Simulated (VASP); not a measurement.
# AlIn3Cl (Pm-3m) in VASP: a series of runs

The runs below take AlIn3Cl through single point, relaxation of cell and atoms, with PBE.

All numbers are computed with VASP 6.6.1; they aren't measurements. Logs are shortened: lines on timing, memory, paths and dates and some standing lists are left out, and cuts for length are marked.

## Step 1: The cell of the first run

Symmetry: Pm-3m, No. 221, cubic system. The conventional cell has a = 5.443 Å, b = 5.443 Å, c = 5.443 Å, α = 90.00°, β = 90.00°, γ = 90.00°. Al (site symmetry m-3m) has 6 In at 2.72 Å within 3.6 Å. Within 3.6 Å of In (site symmetry 4/mmm) lie 2 Al at 2.72 Å. Within 5.1 Å of Cl (site symmetry m-3m) lie 12 In at 3.85 Å and 8 Al at 4.71 Å.

The cell was generated, and may not be a known phase.

## Step 2: Single point, PBE

File INCAR:

```
  PREC = Accurate
  ENCUT = 520
  EDIFF = 1E-6
  ISMEAR = 0
  SIGMA = 0.1
  LREAL = F
  LASPH = T
  NELM = 100
  ALGO = Normal
  ISIF = 2
  LWAVE = F
  LCHARG = F
  GGA = PE
  NBANDS = 32
```

File KPOINTS:

```
regular mesh
0
Gamma
  8 8 8
```

File POSCAR:

```
AlIn3Cl
1.0
    5.4434184593      0.0000000000      0.0000000000
    0.0000000000      5.4434184593      0.0000000000
    0.0000000000      0.0000000000      5.4434184593
Al In Cl
1 3 1
Direct
    0.0000000000      0.0000000000      0.0000000000
    0.5000000000      0.0000000000      0.0000000000
    0.0000000000      0.5000000000      0.0000000000
    0.0000000000      0.0000000000      0.5000000000
    0.5000000000      0.5000000000      0.5000000000
```

Potentials or basis: VASP PAW PBE potentials, release 64 (Al, In_d, Cl).

Run with:

```bash
cat potpaw_PBE.64/Al/POTCAR potpaw_PBE.64/In_d/POTCAR potpaw_PBE.64/Cl/POTCAR > POTCAR
mpirun -np 1 vasp_std > vasp.out
```

OUTCAR:

```text
PREC = Accurate
   ENCUT = 520
   EDIFF = 1E-6
   ISMEAR = 0
   LREAL = F
   LASPH = T
   NELM = 100
   ISIF = 2
   GGA = PE

 ion  position               nearest neighbor table
   1  0.000  0.000  0.000-   2 2.72   3 2.72   4 2.72   4 2.72   3 2.72   2 2.72
   2  0.500  0.000  0.000-   1 2.72   1 2.72   4 3.85   4 3.85   3 3.85   3 3.85   3 3.85   4 3.85
                             4 3.85   3 3.85
   3  0.000  0.500  0.000-   1 2.72   1 2.72   4 3.85   4 3.85   2 3.85   2 3.85   4 3.85   4 3.85
                             2 3.85   2 3.85
   4  0.000  0.000  0.500-   1 2.72   1 2.72   3 3.85   2 3.85   2 3.85   3 3.85   3 3.85   3 3.85
                             2 3.85   2 3.85
   5  0.500  0.500  0.500-

  LATTYP: Found a simple cubic cell.
 ALAT       =     5.4434184593

  Lattice vectors:

 A1 = (   5.4434184593,   0.0000000000,   0.0000000000)
 A2 = (   0.0000000000,   5.4434184593,   0.0000000000)
 A3 = (   0.0000000000,   0.0000000000,   5.4434184593)

Analysis of symmetry for initial positions (statically):
=====================================================================
 Subroutine PRICEL returns:
 Original cell was already a primitive cell.

 Routine SETGRP: Setting up the symmetry group for a
 simple cubic supercell.

 Subroutine GETGRP returns: Found 48 space group operations
 (whereof 48 operations were pure point group operations)
 out of a pool of 48 trial point group operations.

The static configuration has the point symmetry O_h .

Analysis of symmetry for dynamics (positions and initial velocities):
=====================================================================
 Subroutine PRICEL returns:
 Original cell was already a primitive cell.

 Routine SETGRP: Setting up the symmetry group for a
 simple cubic supercell.

 Subroutine GETGRP returns: Found 48 space group operations
 (whereof 48 operations were pure point group operations)
 out of a pool of 48 trial point group operations.

The dynamic configuration has the point symmetry O_h .

 Subroutine INISYM returns: Found 48 space group operations
 (whereof 48 operations are pure point group operations),
 and found     1 'primitive' translations

----------------------------------------------------------------------------------------

                                     Primitive cell

  volume of cell :     161.2929

  direct lattice vectors                    reciprocal lattice vectors
     5.443418459  0.000000000  0.000000000     0.183708088  0.000000000  0.000000000
     0.000000000  5.443418459  0.000000000     0.000000000  0.183708088  0.000000000
     0.000000000  0.000000000  5.443418459     0.000000000  0.000000000  0.183708088

  length of vectors
     5.443418459  5.443418459  5.443418459     0.183708088  0.183708088  0.183708088

  position of ions in fractional coordinates (direct lattice)
     0.000000000  0.000000000  0.000000000
     0.500000000  0.000000000  0.000000000
     0.000000000  0.500000000  0.000000000
     0.000000000  0.000000000  0.500000000
     0.500000000  0.500000000  0.500000000

  ion indices of the primitive-cell ions
   primitive index   ion index
                 1           1
                 2           2
                 3           3
                 4           4
                 5           5

----------------------------------------------------------------------------------------

 KPOINTS: regular mesh

Automatic generation of k-mesh.
 Grid dimensions read from file:
 generate k-points for:    8    8    8

 Generating k-lattice:

  Cartesian coordinates                     Fractional coordinates (reciprocal lattice)
     0.022963511  0.000000000  0.000000000     0.125000000  0.000000000  0.000000000
     0.000000000  0.022963511  0.000000000     0.000000000  0.125000000  0.000000000
     0.000000000  0.000000000  0.022963511     0.000000000  0.000000000  0.125000000

  Length of vectors
     0.022963511  0.022963511  0.022963511

  Shift w.r.t. Gamma in fractional coordinates (k-lattice)
     0.000000000  0.000000000  0.000000000

 Subroutine IBZKPT returns following result:
 ===========================================

 Found     35 irreducible k-points:

 Following reciprocal coordinates:
            Coordinates               Weight
  0.000000  0.000000  0.000000      1.000000
  0.125000  0.000000  0.000000      6.000000
  0.250000  0.000000  0.000000      6.000000
  0.375000  0.000000  0.000000      6.000000
  0.500000  0.000000  0.000000      3.000000
  0.125000  0.125000  0.000000     12.000000
[... 16 lines left out ...]
  0.375000  0.375000  0.125000     24.000000
  0.500000  0.375000  0.125000     24.000000
 [... further k-points ...]
   k-points           NKPTS =     35   k-points in BZ     NKDIM =     35   number of bands    NBANDS=     32
   number of dos      NEDOS =    301   number of ions     NIONS =      5
   total plane-waves  NPLWV =  64000
   dimension x,y,z NGX =    40 NGY =   40 NGZ =   40
[... 35 lines left out ...]
  volume/ion in A,a.u.               =      32.26       217.69
  Fermi-wavevector in a.u.,A,eV,Ry     =   1.100530  2.079700 16.478911  1.211166
  Thomas-Fermi vector in A             =   2.236942
   LORBIT       =      0    0 simple, 1 ext, 2 COOP (PROOUT), +10 PAW based schemes
   GGA     = PE    functional components
   LHFCALC =     F    Hartree Fock is set to
   AEXX    =    0.0000 exact exchange contribution
   IVDW    =     0    specifies the selected vdW correction
   LEPSILON=     F    determine dielectric tensor
   LRPA    =     F    only Hartree local field effects (RPA)
 non-spin polarized calculation
 Gauss-broadening in eV      SIGMA  =   0.10
  energy-cutoff  :      520.00
  volume of cell :      161.29
 maximum number of plane-waves:      4385
   NGX = 21   NGY = 21   NGZ = 21

 number of electron      48.9999975 magnetization

 Free energy of the ion-electron system (eV)
  ---------------------------------------------------
  ext. energy  EPLUGINS =         0.00000000
  ---------------------------------------------------
  free energy    TOTEN  =       -13.13056576 eV

  energy without entropy =      -13.11824550  energy(sigma->0) =      -13.12440563

 E-fermi :   4.0112     XC(G=0):  -8.4312

 val. band max:        3.9701346557   @ k =   0.5000   0.3750   0.3750
 cond. band min:       4.0143975178   @ k =   0.5000   0.5000   0.3750
 fundamental gap:      0.0442628621
 Fermi energy:         4.0111800681

 k-point     1 :       0.0000    0.0000    0.0000
  band No.  band energies     occupation
      1     -11.0579      2.00000
      2     -10.9328      2.00000
      3     -10.9328      2.00000
      4     -10.9328      2.00000
      5     -10.9314      2.00000
      6     -10.9314      2.00000
[... 24 lines left out ...]
     31       7.9171      0.00000
     32       7.9171      0.00000

 k-point     2 :       0.1250    0.0000    0.0000
  band No.  band energies     occupation
      1     -11.0504      2.00000
      2     -10.9315      2.00000
      3     -10.9311      2.00000
      4     -10.9288      2.00000
      5     -10.9279      2.00000
      6     -10.9279      2.00000
[... 24 lines left out ...]
     31       7.6991      0.00000
     32       7.6991      0.00000

 k-point     3 :       0.2500    0.0000    0.0000
  band No.  band energies     occupation
      1     -11.0301      2.00000
      2     -10.9303      2.00000
      3     -10.9282      2.00000
      4     -10.9215      2.00000
      5     -10.9152      2.00000
      6     -10.9152      2.00000
[... 24 lines left out ...]
     31       7.4346      0.00000
     32       7.4346      0.00000

 k-point     4 :       0.3750    0.0000    0.0000
  band No.  band energies     occupation
      1     -11.0041      2.00000
      2     -10.9296      2.00000
      3     -10.9243      2.00000
      4     -10.9117      2.00000
      5     -10.9033      2.00000
      6     -10.9023      2.00000
[... 654 lines left out ...]
     31       7.8530      0.00000
     32       8.7702      0.00000

 k-point    23 :       0.3750    0.3750    0.1250
  band No.  band energies     occupation
      1     -10.9643      2.00000
      2     -10.9268      2.00000
      3     -10.9253      2.00000
      4     -10.9233      2.00000
      5     -10.9167      2.00000
      6     -10.9006      2.00000
[... 24 lines left out ...]
     31       7.8835      0.00000
     32       8.8620      0.00000

 k-point    24 :       0.5000    0.3750    0.1250
  band No.  band energies     occupation
      1     -10.9510      2.00000
      2     -10.9361      2.00000
      3     -10.9271      2.00000
      4     -10.9243      2.00000
      5     -10.9107      2.00000
      6     -10.9097      2.00000
[... 24 lines left out ...]
     31       8.6326      0.00000
     32       8.8016      0.00000

 [... further k-points ...]

------------------------ aborting loop because EDIFF is reached ----------------------------------------

  FORCE on cell =-STRESS in cart. coord.  units (eV):
  Direction    XX          YY          ZZ          XY          YZ          ZX
  --------------------------------------------------------------------------------------
  -------------------------------------------------------------------------------------
  Total       -0.0458416     -0.0458416     -0.0458416      0.0000000      0.0000000      0.0000000
  in kB       -0.4553600     -0.4553600     -0.4553600      0.0000000      0.0000000      0.0000000
  external PRESSURE =      -0.4553600 kB  Pullay stress =       0.0000000 kB

 VOLUME and BASIS-vectors are now :
 -----------------------------------------------------------------------------
  energy-cutoff  :      520.00
  volume of cell :      161.29
      direct lattice vectors                 reciprocal lattice vectors
     5.443418459  0.000000000  0.000000000     0.183708088  0.000000000  0.000000000
     0.000000000  5.443418459  0.000000000     0.000000000  0.183708088  0.000000000
     0.000000000  0.000000000  5.443418459     0.000000000  0.000000000  0.183708088

 POSITION                                       TOTAL-FORCE (eV/Angst)
 -----------------------------------------------------------------------------------
      0.00000      0.00000      0.00000         0.000000      0.000000      0.000000
      2.72171      0.00000      0.00000         0.000000      0.000000      0.000000
      0.00000      2.72171      0.00000         0.000000      0.000000      0.000000
      0.00000      0.00000      2.72171         0.000000      0.000000      0.000000
      2.72171      2.72171      2.72171         0.000000      0.000000      0.000000
 -----------------------------------------------------------------------------------
    total drift:                               -0.000000      0.000000     -0.000000

  FREE ENERGIE OF THE ION-ELECTRON SYSTEM (eV)
  ---------------------------------------------------
  free  energy   TOTEN  =       -13.1305657576 eV

  energy  without entropy=      -13.1182455028  energy(sigma->0) =      -13.12440563
```

Wall time 1.8 min (1 thread of Intel Xeon Platinum 8559C (Emerald Rapids), shared host); peak memory 0.33 GiB.

What came out:

```yaml
Free_energy: -13.1306 eV
Pressure: 0.0 GPa
Band_gap_on_the_k_mesh: zero (an odd number of electrons rules out a gap without spin polarisation)
```

Levels at points of the mesh, in eV from the Fermi level:
```tsv
k point	band 21	band 22	band 23	band 24	band 25	band 26	band 27	band 28	band 29	band 30
(0.00, 0.00, 0.00)	-3.39	-3.39	-1.97	-1.97	-1.97	0.22	2.96	2.96	2.96	3.91
(0.50, 0.00, 0.00)	-3.00	-3.00	-2.13	-2.13	-0.72	1.55	1.63	1.63	1.98	3.15
(0.50, 0.50, 0.00)	-2.71	-2.71	-2.19	-1.65	-1.01	1.19	1.19	2.42	2.42	3.21
(0.50, 0.50, 0.50)	-3.49	-3.49	-3.49	0.17	0.17	0.17	3.28	3.28	5.08	5.08
```

Caveat: spin-orbit coupling is left out, which moves the levels of the heavy elements.

## Step 3: Relaxation of cell and atoms, PBE

This run uses another cell than the first one, of 31.64 Å³/atom.

File INCAR:

```
PREC = Accurate
ENCUT = 600
EDIFF = 1E-6
ISMEAR = 0
SIGMA = 0.1
LREAL = F
LASPH = T
NELM = 100
ALGO = Normal
ISIF = 3
LWAVE = F
LCHARG = F
GGA = PE
IBRION = 2
NSW = 100
EDIFFG = -0.01
```

File KPOINTS:

```
Automatic mesh
0
Gamma
  8 8 8
```

POSCAR, as its differences from that of step 2:

```diff
@@ -2,5 +2,5 @@
 1.0
-    5.4434184593      0.0000000000      0.0000000000
-    0.0000000000      5.4434184593      0.0000000000
-    0.0000000000      0.0000000000      5.4434184593
+    5.4082247301      0.0000000000      0.0000000000
+    0.0000000000      5.4082247301      0.0000000000
+    0.0000000000      0.0000000000      5.4082247301
 Al In Cl
```

Potentials or basis: VASP PAW PBE potentials, release 64 (Al, In_d, Cl).

Run with:

```bash
cat potpaw_PBE.64/Al/POTCAR potpaw_PBE.64/In_d/POTCAR potpaw_PBE.64/Cl/POTCAR > POTCAR
mpirun -np 1 vasp_std > vasp.out
```

Run time: 4.6 min. Hardware: 1 thread of Intel Xeon Platinum 8559C (Emerald Rapids), shared host; peak memory 0.45 GiB.

The run converged. Its results:

- Free energy: -13.1308 eV
- Relaxed volume: 32.25 Å³/atom
- Relaxed cell: a = 5.443 Å, b = 5.443 Å, c = 5.443 Å, α = 90.00°, β = 90.00°, γ = 90.00°
- Space group after relaxing (to 0.1 Å): Pm-3m (No. 221)
- Energy gained by relaxing: 0.9 meV/atom
- Ionic steps: 3
- Pressure after relaxing: 0.0 GPa
- Band gap on the k mesh: zero (an odd number of electrons rules out a gap without spin polarisation)

The path:
```
step  energy change (eV)  largest force (eV/Å)  pressure (GPa)  volume (Å³)
   1              0.0000                0.0000            0.48       158.18
   2             -0.0041                0.0000            0.13       160.36
   3             -0.0044                0.0000            0.00       161.24
```

Final structure:
```xyz
5
Lattice="5.4428 0.0000 0.0000 0.0000 5.4428 0.0000 0.0000 0.0000 5.4428" Properties=species:S:1:pos:R:3 pbc="T T T"
Al    0.0000    0.0000    0.0000
In    2.7214    0.0000    0.0000
In    0.0000    2.7214    0.0000
In    0.0000    0.0000    2.7214
Cl    2.7214    2.7214    2.7214
```

Levels at points of the mesh, in eV from the Fermi level:
```
           k point  band 22  band 23  band 24  band 25  band 26  band 27  band 28  band 29
(0.00, 0.00, 0.00)    -3.39    -1.97    -1.97    -1.97     0.22     2.96     2.96     2.96
(0.50, 0.00, 0.00)    -3.00    -2.13    -2.13    -0.72     1.55     1.63     1.63     1.98
(0.50, 0.50, 0.00)    -2.71    -2.19    -1.65    -1.01     1.19     1.19     2.42     2.42
(0.50, 0.50, 0.50)    -3.49    -3.49     0.17     0.17     0.17     3.28     3.28     5.08
```

Caveat: spin-orbit coupling is left out, which moves the levels of the heavy elements.

## Step 4: Single point, PBE

This run uses another cell than the first one, of 19.57 Å³/atom.

File INCAR:

```
SYSTEM = AlIn3Cl
PREC = Accurate
ENCUT = 520
EDIFF = 1E-7
ISMEAR = 0
SIGMA = 0.1
LREAL = .FALSE.
LASPH = .TRUE.
NELM = 100
ALGO = Normal
ISIF = 2
LWAVE = .FALSE.
LCHARG = .TRUE.
GGA = PE
LELF = .TRUE.
LVHAR = .TRUE.
NBANDS = 32
```

File KPOINTS:

```
regular mesh
0
G
  4 4 4
  0 0 0
```

POSCAR, as its differences from that of step 3:

```diff
@@ -2,5 +2,5 @@
 1.0
-    5.4082247301      0.0000000000      0.0000000000
-    0.0000000000      5.4082247301      0.0000000000
-    0.0000000000      0.0000000000      5.4082247301
+    4.6081019900      0.0000000000      0.0000000000
+    0.0000000000      4.6081019900      0.0000000000
+    0.0000000000      0.0000000000      4.6081019900
 Al In Cl
```

Run with:

```bash
cat potpaw_PBE.64/Al/POTCAR potpaw_PBE.64/In_d/POTCAR potpaw_PBE.64/Cl/POTCAR > POTCAR
mpirun -np 1 vasp_std > vasp.out
```

It took 28 s on 1 thread of Intel Xeon Platinum 8559C (Emerald Rapids), shared host; peak memory 0.21 GiB.

The run converged. Its results:

```yaml
Free_energy: -8.4245 eV
Pressure: 37.3 GPa
Band_gap_on_the_k_mesh: zero (an odd number of electrons rules out a gap without spin polarisation)
```

Levels at points of the mesh, in eV from the Fermi level:
| k point | band 21 | band 22 | band 23 | band 24 | band 25 | band 26 | band 27 | band 28 | band 29 | band 30 |
| --- | --- | --- | --- | --- | --- | --- | --- | --- | --- | --- |
| (0.00, 0.00, 0.00) | -3.61 | -3.61 | -3.04 | -3.04 | -3.04 | 2.06 | 3.55 | 3.55 | 3.55 | 5.29 |
| (0.50, 0.00, 0.00) | -4.38 | -3.65 | -3.65 | -3.11 | 0.53 | 0.64 | 1.67 | 1.67 | 3.48 | 3.77 |
| (0.50, 0.50, 0.00) | -3.55 | -3.55 | -2.71 | -2.55 | -1.64 | 0.38 | 0.38 | 3.49 | 3.49 | 4.31 |
| (0.50, 0.50, 0.50) | -6.14 | -6.14 | -6.14 | -0.07 | -0.07 | -0.07 | 4.39 | 4.39 | 6.56 | 7.66 |

Caveat: the cell stands under pressure; spin-orbit coupling is left out, which moves the levels of the heavy elements.

## Step 5: Single point, PBE

This run uses another cell than the first one, of 31.64 Å³/atom.

File INCAR:

```
SYSTEM = AlIn3Cl
PREC = Accurate
ENCUT = 520
EDIFF = 1E-6
ISMEAR = 0
SIGMA = 0.1
LREAL = .FALSE.
LASPH = .TRUE.
NELM = 100
ALGO = Normal
ISIF = 2
LWAVE = .FALSE.
LCHARG = .FALSE.
GGA = PE
NBANDS = 32
```

File KPOINTS:

```
Automatic mesh
0
G
  4 4 4
  0 0 0
```

POSCAR, as its differences from that of step 4:

```diff
@@ -2,5 +2,5 @@
 1.0
-    4.6081019900      0.0000000000      0.0000000000
-    0.0000000000      4.6081019900      0.0000000000
-    0.0000000000      0.0000000000      4.6081019900
+    5.4082247301      0.0000000000      0.0000000000
+    0.0000000000      5.4082247301      0.0000000000
+    0.0000000000      0.0000000000      5.4082247301
 Al In Cl
```

Run with:

```bash
cat potpaw_PBE.64/Al/POTCAR potpaw_PBE.64/In_d/POTCAR potpaw_PBE.64/Cl/POTCAR > POTCAR
mpirun -np 1 vasp_std > vasp.out
```

Run time: 33 s. Hardware: 1 thread of Intel Xeon Platinum 8559C (Emerald Rapids), shared host; peak memory 0.25 GiB.

Results (log left out):

```
Free energy            : -12.9680 eV
Pressure               : 0.0 GPa
Band gap on the k mesh : zero (an odd number of electrons rules out a gap without spin polarisation)
```

Levels at points of the mesh, in eV from the Fermi level:
| k point | band 22 | band 23 | band 24 | band 25 | band 26 | band 27 | band 28 | band 29 |
| --- | --- | --- | --- | --- | --- | --- | --- | --- |
| (0.00, 0.00, 0.00) | -3.51 | -2.11 | -2.11 | -2.11 | 0.15 | 2.92 | 2.92 | 2.92 |
| (0.50, 0.00, 0.00) | -3.07 | -2.32 | -2.32 | -0.78 | 1.48 | 1.56 | 1.56 | 1.96 |
| (0.50, 0.50, 0.00) | -2.77 | -2.29 | -1.83 | -1.13 | 1.10 | 1.10 | 2.39 | 2.39 |
| (0.50, 0.50, 0.50) | -3.60 | -3.60 | 0.10 | 0.10 | 0.10 | 3.19 | 3.19 | 5.03 |

Caveat: spin-orbit coupling is left out, which moves the levels of the heavy elements.

## Step 6: Overview

| task | cell | k mesh | cutoff (eV) | gap on the mesh (eV) | pressure (GPa) |
| --- | --- | --- | --- | --- | --- |
| single point | a = 5.443 Å, 5 atoms | 8 × 8 × 8 | 520 | none | 0.0 |
| relaxation of cell and atoms | relaxed from a = 5.408 Å, 5 atoms | 8 × 8 × 8 | 600 | none | 0.0 |
| single point | a = 4.608 Å, 5 atoms | 4 × 4 × 4 | 520 | none | 37.3 |
| single point | a = 5.408 Å, 5 atoms | 4 × 4 × 4 | 520 | none | 0.0 |

Alike in all rows: level PBE; potentials or basis VASP PAW PBE potentials, release 64 (Al, In_d, Cl); no spin polarisation; smearing gaussian 0.1 eV.

Caveats: spin-orbit coupling is left out, which moves the levels of the heavy elements; the cell stands under pressure (at least some runs).

Total energies depend on the potentials used, so only differences within one code and one set of settings carry meaning.

The gap in the log of VASP goes by the Fermi energy; the results here count the filled bands.